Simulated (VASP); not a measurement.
# Be: single point with PBEsol

Crystal: Be.

```xyz
2
Lattice="2.2548 0.0000 0.0000 -1.1274 1.9527 0.0000 0.0000 0.0000 3.5579" Properties=species:S:1:pos:R:3 pbc="T T T"
Be    0.0000    1.3018    0.8895
Be    1.1274    0.6509    2.6685
```

| Quantity | Value |
| --- | --- |
| Program | VASP 6.6.1 |
| Task | single point |
| Functional | PBEsol |
| Potentials or basis | VASP PAW PBE potentials, release 64 (Be) |
| Cutoff | 600 eV |
| k mesh | 21 × 21 × 12 |
| Occupations | gaussian, width 0.1 eV |
| Spin | no spin polarisation |

```yaml
Pressure: 0.4 GPa
Band_gap_on_the_k_mesh: zero (bands 2 and 3 overlap by 2.09 eV)
```

Levels at points of the mesh, in eV from the Fermi level:
| k point | band 1 | band 2 | band 3 | band 4 | band 5 | band 6 |
| --- | --- | --- | --- | --- | --- | --- |
| (0.00, 0.00, 0.00) | -11.43 | -4.55 | 1.09 | 16.12 | 16.12 | 18.97 |
| (0.00, 0.00, 0.50) | -9.27 | -9.27 | 10.69 | 10.69 | 17.77 | 17.77 |

It took 23 s on 1 thread of Intel Xeon 8481C, with other jobs on the host, peak memory 0.16 GiB.

Caveat: the PAW data sets were made with another functional, which shifts forces and pressure a little.
